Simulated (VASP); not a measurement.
# Fe (Im-3m) in VASP: a series of runs

Runs on Fe. Level: PBE. Tasks: single point.

Everything below comes from runs of VASP 6.6.1. Logs are shortened: lines on timing, memory, paths and dates and some standing lists are left out, and cuts for length are marked.

**1. The cell of the first run**

Symmetry: Im-3m, No. 229, cubic system. Conventional cell: a = 2.827 Å, b = 2.827 Å, c = 2.827 Å, α = 90.00°, β = 90.00°, γ = 90.00°. Fe (site symmetry m-3m) has 14 Fe at 2.45 to 2.83 Å within 3.2 Å.

**2. Single point, PBE, collinear spin, ferromagnetic start**

File INCAR:

```
PREC = Accurate ; ENCUT = 600
EDIFF = 1E-6 ; ISMEAR = -1
SIGMA = 0.1 ; LREAL = F
LASPH = T ; NELM = 200
ALGO = Normal ; ISIF = 2
LWAVE = F ; LCHARG = F
ISPIN = 2 ; MAGMOM = 4
LORBIT = 11 ; LMAXMIX = 4
GGA = PE ; NBANDS = 14
GGA_COMPAT = F
```

File KPOINTS:

```
Automatic mesh
0
Gamma
  14 14 14
```

File POSCAR:

```
Fe
1.0
   -1.4137000000      1.4137000000      1.4137000000
    1.4137000000     -1.4137000000      1.4137000000
    1.4137000000      1.4137000000     -1.4137000000
Fe
1
Direct
    0.0000000000      0.0000000000      0.0000000000
```

Potentials or basis: VASP PAW PBE potentials, release 64 (Fe).

Run with:

```console
$ cat potpaw_PBE.64/Fe/POTCAR > POTCAR
$ mpirun -np 1 vasp_std > vasp.out
```

OUTCAR:

```text
PREC = Accurate
   ENCUT = 600
   EDIFF = 1E-6
   ISMEAR = -1
   LREAL = F
   LASPH = T
   NELM = 200
   ISIF = 2
   ISPIN = 2
   LORBIT = 11
   GGA = PE

 ion  position               nearest neighbor table
   1  0.000  0.000  0.000-

  LATTYP: Found a body centered cubic cell.
 ALAT       =     2.8274000000

  Lattice vectors:

 A1 = (  -1.4137000000,   1.4137000000,   1.4137000000)
 A2 = (   1.4137000000,  -1.4137000000,   1.4137000000)
 A3 = (   1.4137000000,   1.4137000000,  -1.4137000000)

Analysis of symmetry for initial positions (statically):
=====================================================================
 Subroutine PRICEL returns:
 Original cell was already a primitive cell.

 Routine SETGRP: Setting up the symmetry group for a
 body centered cubic supercell.

 Subroutine GETGRP returns: Found 48 space group operations
 (whereof 48 operations were pure point group operations)
 out of a pool of 48 trial point group operations.

The static configuration has the point symmetry O_h .

Analysis of symmetry for dynamics (positions and initial velocities):
=====================================================================
 Subroutine PRICEL returns:
 Original cell was already a primitive cell.

 Routine SETGRP: Setting up the symmetry group for a
 body centered cubic supercell.

 Subroutine GETGRP returns: Found 48 space group operations
 (whereof 48 operations were pure point group operations)
 out of a pool of 48 trial point group operations.

The dynamic configuration has the point symmetry O_h .

Analysis of structural, dynamic, and magnetic symmetry:
=====================================================================
 Subroutine PRICEL returns:
 Original cell was already a primitive cell.

 Routine SETGRP: Setting up the symmetry group for a
 body centered cubic supercell.

 Subroutine GETGRP returns: Found 48 space group operations
 (whereof 48 operations were pure point group operations)
 out of a pool of 48 trial point group operations.

The overall configuration has the point symmetry O_h .

 Subroutine INISYM returns: Found 48 space group operations
 (whereof 48 operations are pure point group operations),
 and found     1 'primitive' translations

----------------------------------------------------------------------------------------

                                     Primitive cell

  volume of cell :      11.3014

  direct lattice vectors                    reciprocal lattice vectors
    -1.413700000  1.413700000  1.413700000     0.000000000  0.353681828  0.353681828
     1.413700000 -1.413700000  1.413700000     0.353681828  0.000000000  0.353681828
     1.413700000  1.413700000 -1.413700000     0.353681828  0.353681828  0.000000000

  length of vectors
     2.448600227  2.448600227  2.448600227     0.500181638  0.500181638  0.500181638

  position of ions in fractional coordinates (direct lattice)
     0.000000000  0.000000000  0.000000000

  ion indices of the primitive-cell ions
   primitive index   ion index
                 1           1

----------------------------------------------------------------------------------------

 KPOINTS: Automatic mesh

Automatic generation of k-mesh.
 Grid dimensions read from file:
 generate k-points for:   14   14   14

 Generating k-lattice:

  Cartesian coordinates                     Fractional coordinates (reciprocal lattice)
     0.000000000  0.025262988  0.025262988     0.071428571  0.000000000  0.000000000
     0.025262988  0.000000000  0.025262988     0.000000000  0.071428571  0.000000000
     0.025262988  0.025262988  0.000000000     0.000000000  0.000000000  0.071428571

  Length of vectors
     0.035727260  0.035727260  0.035727260

  Shift w.r.t. Gamma in fractional coordinates (k-lattice)
     0.000000000  0.000000000  0.000000000

 Subroutine IBZKPT returns following result:
 ===========================================

 Found    104 irreducible k-points:

 Following reciprocal coordinates:
            Coordinates               Weight
  0.000000  0.000000  0.000000      1.000000
  0.071429  0.000000  0.000000     12.000000
  0.142857  0.000000  0.000000     12.000000
  0.214286  0.000000  0.000000     12.000000
  0.285714  0.000000  0.000000     12.000000
  0.357143  0.000000  0.000000     12.000000
[... 16 lines left out ...]
  0.285714  0.285714  0.000000     24.000000
  0.357143  0.285714  0.000000     24.000000
 [... further k-points ...]
   k-points           NKPTS =    104   k-points in BZ     NKDIM =    104   number of bands    NBANDS=     14
   number of dos      NEDOS =    301   number of ions     NIONS =      1
   total plane-waves  NPLWV =   8000
   dimension x,y,z NGX =    20 NGY =   20 NGZ =   20
   dimension x,y,z NGXF=    40 NGYF=   40 NGZF=   40
   ions per type =               1
   NGX,Y,Z   is equivalent  to a cutoff of  13.58, 13.58, 13.58 a.u.
   NGXF,Y,Z  is equivalent  to a cutoff of  27.16, 27.16, 27.16 a.u.
 SYSTEM =  unknown system
   PREC   = accura    normal or accurate (medium, high low for compatibility)
   ISTART =      0    job   : 0-new  1-cont  2-samecut
   ICHARG =      2    charge: 1-file 2-atom 10-const
   ISPIN  =      2    spin polarized calculation?
   LNONCOLLINEAR =      F non collinear calculations
   LSORBIT =      F    spin-orbit coupling
   LASPH  =      T    aspherical Exc in radial PAW
   ENCUT  =  600.0 eV  44.10 Ry    6.64 a.u.   4.89  4.89  4.89*2*pi/ulx,y,z
   NELM   =    200;   NELMIN=  2; NELMDL= -5     # of ELM steps
   EDIFF  = 0.1E-05   stopping-criterion for ELM
   LREAL  =      F    real-space projection
   EDIFFG = 0.1E-04   stopping-criterion for IOM
   NSW    =      0    number of steps for IOM
   IBRION =     -1    ionic relax: 0-MD 1-quasi-New 2-CG
   NFREE  =      0    steps in history (QN), initial steepest desc. (CG)
   ISIF   =      2    stress and relaxation
   ISYM   =      2    0-nonsym 1-usesym 2-fastsym
   POTIM  = 0.5000    time-step for ionic-motion
   TEBEG  =    0.0;   TEEND  =   0.0 temperature during run
   PSTRESS=    0.0 pullay stress
   NELECT =       8.0000    total number of electrons
   NUPDOWN=      -1.0000    fix difference up-down
   EMIN   =  10.00;   EMAX   =-10.00  energy-range for DOS
   EFERMI =   0.00;   METHOD = LEGACY
   ISMEAR =    -1;   SIGMA  =   0.10  broadening in eV -4-tet -1-fermi 0-gaus
   EFERMI_NEDOS =   21; number of points for ismear=-14 and -15
   IALGO  =     38    algorithm
   IMIX   =      4    mixing-type and parameters
     AMIX     =   0.40;   BMIX     =  1.00
     AMIX_MAG =   1.60;   BMIX_MAG =  1.00
  volume/ion in A,a.u.               =      11.30        76.27
  Fermi-wavevector in a.u.,A,eV,Ry     =   1.459019  2.757146 28.963212  2.128736
  Thomas-Fermi vector in A             =   2.575635
   LORBIT       =     11    0 simple, 1 ext, 2 COOP (PROOUT), +10 PAW based schemes
   GGA     = PE    functional components
   LHFCALC =     F    Hartree Fock is set to
   AEXX    =    0.0000 exact exchange contribution
   IVDW    =     0    specifies the selected vdW correction
   LEPSILON=     F    determine dielectric tensor
   LRPA    =     F    only Hartree local field effects (RPA)
 spin polarized calculation
  energy-cutoff  :      600.00
  volume of cell :       11.30
 maximum number of plane-waves:       388
   NGX =  9   NGY =  9   NGZ =  9

 number of electron       8.0000006 magnetization       2.1779231

 Free energy of the ion-electron system (eV)
  ---------------------------------------------------
  ext. energy  EPLUGINS =         0.00000000
  ---------------------------------------------------
  free energy    TOTEN  =        -8.25909918 eV

  energy without entropy =       -8.22888122  energy(sigma->0) =       -8.24399020

 E-fermi :   5.8799     XC(G=0): -13.1466

 val. band max:        5.8754450759   @ k =  -0.4286   0.4286   0.3571
 cond. band min:       5.8853149847   @ k =  -0.4286   0.4286   0.4286
 fundamental gap:      0.0098699087
 Fermi energy:         5.8798954909

 spin component 1

 k-point     1 :       0.0000    0.0000    0.0000
  band No.  band energies     occupation
      1      -2.5903      1.00000
      2       3.5720      1.00000
      3       3.5720      1.00000
      4       3.5720      1.00000
      5       4.7914      0.99998
      6       4.7914      0.99998
      7      30.9440      0.00000
      8      30.9440      0.00000
      9      30.9440      0.00000
     10      36.0600      0.00000
     11      36.0600      0.00000
     12      38.4011      0.00000
     13      38.4011      0.00000
     14      38.4011      0.00000

 k-point     2 :       0.0714    0.0000    0.0000
  band No.  band energies     occupation
      1      -2.3783      1.00000
      2       3.5141      1.00000
      3       3.5670      1.00000
      4       3.6863      1.00000
      5       4.7348      0.99999
      6       4.7961      0.99998
      7      29.5972      0.00000
      8      30.6239      0.00000
      9      30.7978      0.00000
     10      35.3228      0.00000
     11      35.9787      0.00000
     12      36.1071      0.00000
     13      37.1097      0.00000
     14      38.9628      0.00000
[... 343 lines left out ...]
      1       2.0445      1.00000
      2       2.5231      1.00000
      3       3.1101      1.00000
      4       4.8985      0.99995
      5       5.2224      0.99861
      6      10.0552      0.00000
      7      15.0586      0.00000
      8      16.4005      0.00000
      9      25.2059      0.00000
     10      33.1426      0.00000
     11      35.4764      0.00000
     12      42.7079      0.00000
     13      44.9655      0.00000
     14      46.3427      0.00000

 k-point    24 :       0.3571    0.2857    0.0000
  band No.  band energies     occupation
      1       2.1053      1.00000
      2       2.6154      1.00000
      3       2.9835      1.00000
      4       4.9949      0.99986
      5       5.1939      0.99895
      6      11.6045      0.00000
      7      13.4451      0.00000
      8      15.9050      0.00000
      9      25.0681      0.00000
     10      33.6201      0.00000
     11      35.1846      0.00000
     12      42.2564      0.00000
     13      45.6170      0.00000
     14      49.5841      0.00000

 [... further k-points ...]

 spin component 2

 k-point     1 :       0.0000    0.0000    0.0000
  band No.  band energies     occupation
      1      -2.4138      1.00000
      2       5.4653      0.98441
      3       5.4655      0.98439
      4       5.4655      0.98439
      5       7.5330      0.00000
      6       7.5332      0.00000
      7      30.7074      0.00000
      8      30.7074      0.00000
      9      30.7074      0.00000
     10      36.2739      0.00000
     11      36.2739      0.00000
     12      39.0573      0.00000
     13      39.0574      0.00000
     14      39.0574      0.00000

 k-point     2 :       0.0714    0.0000    0.0000
  band No.  band energies     occupation
      1      -2.2008      1.00000
      2       5.3957      0.99217
      3       5.4526      0.98625
      4       5.5896      0.94798
      5       7.4577      0.00000
      6       7.5383      0.00000
      7      29.5646      0.00000
      8      30.4552      0.00000
      9      30.6378      0.00000
     10      35.6493      0.00000
     11      36.7840      0.00000
     12      36.8288      0.00000
     13      37.4289      0.00000
     14      39.5548      0.00000
[... 343 lines left out ...]
      1       3.4056      1.00000
      2       4.1052      1.00000
      3       4.5531      1.00000
      4       7.3690      0.00000
      5       7.7489      0.00000
      6      11.3963      0.00000
      7      16.0227      0.00000
      8      17.2097      0.00000
      9      25.7282      0.00000
     10      33.2983      0.00000
     11      35.6712      0.00000
     12      43.4412      0.00000
     13      45.3445      0.00000
     14      46.9363      0.00000

 k-point    24 :       0.3571    0.2857    0.0000
  band No.  band energies     occupation
      1       3.5736      1.00000
      2       4.1723      1.00000
      3       4.4367      1.00000
      4       7.4774      0.00000
      5       7.6833      0.00000
      6      12.7292      0.00000
      7      14.5358      0.00000
      8      16.7485      0.00000
      9      25.5980      0.00000
     10      33.7863      0.00000
     11      35.3185      0.00000
     12      43.0747      0.00000
     13      46.1230      0.00000
     14      50.0287      0.00000

 [... further k-points ...]

------------------------ aborting loop because EDIFF is reached ----------------------------------------

  FORCE on cell =-STRESS in cart. coord.  units (eV):
  Direction    XX          YY          ZZ          XY          YZ          ZX
  --------------------------------------------------------------------------------------
  -------------------------------------------------------------------------------------
  Total        0.0427304      0.0427304      0.0427304     -0.0000000     -0.0000000      0.0000000
  in kB        6.0578187      6.0578187      6.0578187     -0.0000000     -0.0000000      0.0000000
  external PRESSURE =       6.0578187 kB  Pullay stress =       0.0000000 kB

 VOLUME and BASIS-vectors are now :
 -----------------------------------------------------------------------------
  energy-cutoff  :      600.00
  volume of cell :       11.30
      direct lattice vectors                 reciprocal lattice vectors
    -1.413700000  1.413700000  1.413700000     0.000000000  0.353681828  0.353681828
     1.413700000 -1.413700000  1.413700000     0.353681828  0.000000000  0.353681828
     1.413700000  1.413700000 -1.413700000     0.353681828  0.353681828  0.000000000

 POSITION                                       TOTAL-FORCE (eV/Angst)
 -----------------------------------------------------------------------------------
      0.00000      0.00000      0.00000         0.000000      0.000000      0.000000
 -----------------------------------------------------------------------------------
    total drift:                                0.000000     -0.000000      0.000000

  FREE ENERGIE OF THE ION-ELECTRON SYSTEM (eV)
  ---------------------------------------------------
  free  energy   TOTEN  =        -8.2590991836 eV

  energy  without entropy=       -8.2288812216  energy(sigma->0) =       -8.24399020

 total charge

# of ion       s       p       d       tot
------------------------------------------
    1        0.490   0.545   6.245   7.279

 magnetization (x)

# of ion       s       p       d       tot
------------------------------------------
    1       -0.013  -0.052   2.240   2.175
```

It used 36 s of CPU time on 1 thread of Intel(R) Xeon(R) Processor (Emerald Rapids), with other jobs on the host.

What came out:

| Property | Result |
| --- | --- |
| Free energy | -8.2591 eV |
| Pressure | 0.6 GPa |
| Net moment | 2.18 μB per cell |
| Site moments | Fe +2.17 μB |
| Valence electrons inside the program's atomic spheres | Fe 7.28 |

Levels at points of the mesh, in eV from the Fermi level:
Spin up:
| k point | band 1 | band 2 | band 3 | band 4 | band 5 | band 6 | band 7 | band 8 | band 9 | band 10 |
| --- | --- | --- | --- | --- | --- | --- | --- | --- | --- | --- |
| (0.00, 0.00, 0.00) | -8.47 | -2.31 | -2.31 | -2.31 | -1.09 | -1.09 | 25.06 | 25.06 | 25.06 | 30.18 |
| (0.50, 0.00, 0.00) | -4.95 | -3.40 | -1.02 | -0.90 | 0.40 | 0.51 | 7.40 | 18.40 | 20.30 | 23.56 |
| (0.50, 0.50, 0.50) | -4.88 | -4.88 | 0.13 | 0.13 | 0.13 | 9.97 | 9.97 | 9.97 | 15.70 | 15.70 |
Spin down:
```
           k point  band 1  band 2  band 3  band 4  band 5  band 6  band 7
(0.00, 0.00, 0.00)   -8.29   -0.41   -0.41   -0.41    1.65    1.65   24.83
(0.50, 0.00, 0.00)   -3.67   -1.70    0.63    1.51    1.91    2.60    8.77
(0.50, 0.50, 0.50)   -3.06   -3.06    2.30    2.30    2.30   10.25   10.25
```

**3. Single point, PBE, collinear spin, ferromagnetic start**

File INCAR:

```
SYSTEM = Fe
PREC = Accurate
ENCUT = 600
EDIFF = 1E-6
ISMEAR = -1
SIGMA = 0.1
LREAL = .FALSE.
LASPH = .TRUE.
NELM = 200
ALGO = Normal
ISIF = 2
LWAVE = .FALSE.
LCHARG = .FALSE.
ISPIN = 2
MAGMOM = 4
LORBIT = 11
LMAXMIX = 4
GGA = PE
NBANDS = 14
GGA_COMPAT = .FALSE.
```

File KPOINTS:

```
regular mesh
0
G
  14 14 14
  0 0 0
```

POSCAR is that of step 2.

Potentials or basis: VASP PAW PBE potentials, release 64 (Fe).

Run with:

```console
$ cat potpaw_PBE.64/Fe/POTCAR > POTCAR
$ mpirun -np 1 vasp_std > vasp.out
```

It took 30 s on 1 thread of Intel Xeon 8481C, shared host; peak memory 0.16 GiB.

It converged, with:

```yaml
Free_energy: -8.2591 eV
Pressure: 0.6 GPa
Net_moment: 2.18 μB per cell
Site_moments: Fe +2.17 μB
Valence_electrons_inside_the_program's_atomic_spheres: Fe 7.28
```

Levels at points of the mesh, in eV from the Fermi level:
Spin up:
| k point | band 2 | band 3 | band 4 | band 5 | band 6 | band 7 | band 8 | band 9 |
| --- | --- | --- | --- | --- | --- | --- | --- | --- |
| (0.00, 0.00, 0.00) | -2.31 | -2.31 | -2.31 | -1.09 | -1.09 | 25.06 | 25.06 | 25.06 |
| (0.50, 0.00, 0.00) | -3.40 | -1.02 | -0.90 | 0.40 | 0.51 | 7.40 | 18.40 | 20.30 |
| (0.50, 0.50, 0.50) | -4.88 | 0.13 | 0.13 | 0.13 | 9.97 | 9.97 | 9.97 | 15.70 |
Spin down:
| k point | band 1 | band 2 | band 3 | band 4 | band 5 | band 6 |
| --- | --- | --- | --- | --- | --- | --- |
| (0.00, 0.00, 0.00) | -8.29 | -0.41 | -0.41 | -0.41 | 1.65 | 1.65 |
| (0.50, 0.00, 0.00) | -3.67 | -1.70 | 0.63 | 1.51 | 1.91 | 2.60 |
| (0.50, 0.50, 0.50) | -3.06 | -3.06 | 2.30 | 2.30 | 2.30 | 10.25 |
